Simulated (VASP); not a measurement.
Tl3SbOs, 10 atoms in the cell. Symmetry: P6_3/mmc, No. 194, hexagonal system. The conventional cell has a = 7.066 Å, b = 7.066 Å, c = 6.037 Å, α = 90.00°, β = 90.00°, γ = 120.00°. Tl (site symmetry mm2) has 2 Os at 2.34 Å and 2 Tl at 3.10 Å within 3.1 Å. Within 4.7 Å of Sb (site symmetry -6m2) lie 12 Tl at 3.54 to 3.79 Å and 6 Os at 4.35 Å. Os (site symmetry -3m) has 6 Tl at 2.34 Å and 2 Os at 3.02 Å within 3.1 Å. 

```yaml
Program: VASP 6.6.1
Task: single point
Functional: PBE
Potentials_or_basis: VASP PAW PBE potentials, release 64 (Tl_d, Sb, Os)
Cutoff: 520 eV
k_mesh: 3 × 3 × 4
Occupations: gaussian, width 0.1 eV
Spin: no spin polarisation
Dipole_correction: no
Further_INCAR_settings: ALGO = Fast; EDIFF = 1e-07; NBANDS = 63
```

Potentials or basis: VASP PAW PBE potentials, release 64 (Tl_d, Sb, Os).

Run with:

```bash
$ cat potpaw_PBE.64/Tl_d/POTCAR potpaw_PBE.64/Sb/POTCAR potpaw_PBE.64/Os/POTCAR > POTCAR
$ mpirun -np 1 vasp_std > vasp.out
```

Hardware: 1 thread of Intel(R) Xeon(R) 6975P-C (Granite Rapids), with other jobs on the host.

Question: How long does it take, and how much memory?

Answer: Wall time 2.4 min on 1 thread of Intel(R) Xeon(R) 6975P-C (Granite Rapids) (shared host), peak memory 0.42 GiB. Counts: scf iterations 19, k points 9.
